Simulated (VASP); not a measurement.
# OsBrCl: single point with r2SCAN

The system is OsBrCl, a slab with vacuum.

```
Os Cl Br
1.0
     3.54069    0.00000    0.00000
    -1.77035    3.06633    0.00000
     0.00000    0.00000   30.36129
Os Cl Br
1 1 1
Direct
  0.33333 0.66667 0.28979
  0.66667 0.33333 0.35043
  0.66667 0.33333 0.24907
```

```json
{
  "Program": "VASP 6.6.1",
  "Task": "single point",
  "Functional": "r2SCAN",
  "Potentials or basis": "VASP PAW PBE potentials, release 64 (Os, Cl, Br)",
  "Cutoff": "520 eV",
  "k mesh": "12 × 12 × 1",
  "Occupations": "fermi-dirac, width 0.02 eV",
  "Spin": "no spin polarisation",
  "Dipole correction": "yes",
  "Further INCAR settings": "ALGO = Normal; EDIFF = 1e-07; NBANDS = 18"
}
```

```json
{"Largest force": "0.103 eV/Å", "Band gap on the k mesh": "0.61 eV (least direct gap 1.09 eV)"}
```

Forces on the atoms (eV/Å):
```
Os   0.000  0.000  0.093
Cl   0.000  0.000  0.010
Br   0.000  0.000 -0.103
```

Levels at points of the mesh, in eV from the valence-band top:
| k point | band 7 | band 8 | band 9 | band 10 | band 11 | band 12 | band 13 | band 14 | band 15 | band 16 |
| --- | --- | --- | --- | --- | --- | --- | --- | --- | --- | --- |
| (0.00, 0.00, 0.00) | -3.35 | -3.35 | -1.23 | -0.86 | -0.86 | 1.04 | 1.04 | 1.88 | 3.28 | 3.74 |
| (0.50, 0.00, 0.00) | -3.76 | -3.46 | -2.27 | -0.65 | -0.60 | 0.61 | 1.34 | 3.38 | 5.70 | 6.75 |

It took 30 min on 1 thread of AMD EPYC 7R43 64-Core Processor (Zen 3) (shared host), peak memory 0.49 GiB.

Caveat: the PAW data sets were made with another functional, which shifts forces and pressure a little; spin-orbit coupling is left out, which moves the levels of the heavy elements.
